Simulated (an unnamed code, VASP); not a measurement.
# HfH3: VASP beside the unnamed code

```
CELL_PARAMETERS angstrom
-1.53369 1.48936 3.02725
1.52380 -1.49473 3.02498
1.54434 1.50537 -3.02995
ATOMIC_POSITIONS crystal
Hf 0.02304 0.01665 0.01399
H 0.81910 0.21681 0.53538
H 0.30792 0.71109 0.58173
H 0.50087 0.47136 0.98596
```

Alike in both runs: task single point; functional r2SCAN; k mesh 6 × 6 × 7; no spin polarisation.

|  | VASP | unnamed code |
| --- | --- | --- |
| version | VASP 6.6.1 | unnamed code |
| potentials or method | VASP PAW PBE potentials, release 64 (Hf_pv, H), cutoff 520 eV | plane waves, PAW |
| occupations | methfessel-paxton of order 1, width 0.1 eV | cold |
| valence electrons in the cell | 13 | 29 |

The unnamed code gave:

* pressure (GPa): 4.7
* traceless stress, the component that is largest in VASP (GPa): 5.19
* rms of the force components (eV/Å): 0.553

**Question.** Estimate VASP's values.

**Answer.** Pressure (GPa): 3.5; traceless stress, the component that is largest in VASP (GPa): 5.20; rms of the force components (eV/Å): 0.552.

VASP's potentials were made for PBE, not for r2SCAN. Atom by atom the forces differ by 0.005 eV/Å (rms over components). VASP's potentials hold 13 valence electrons a cell and the unnamed code's 29, so a difference there can come from the potentials and not from the codes. The unnamed code's warnings: stress scf threshold loose.

The k mesh is coarse, so the values compare programs but aren't converged. Spin-orbit coupling is off throughout.
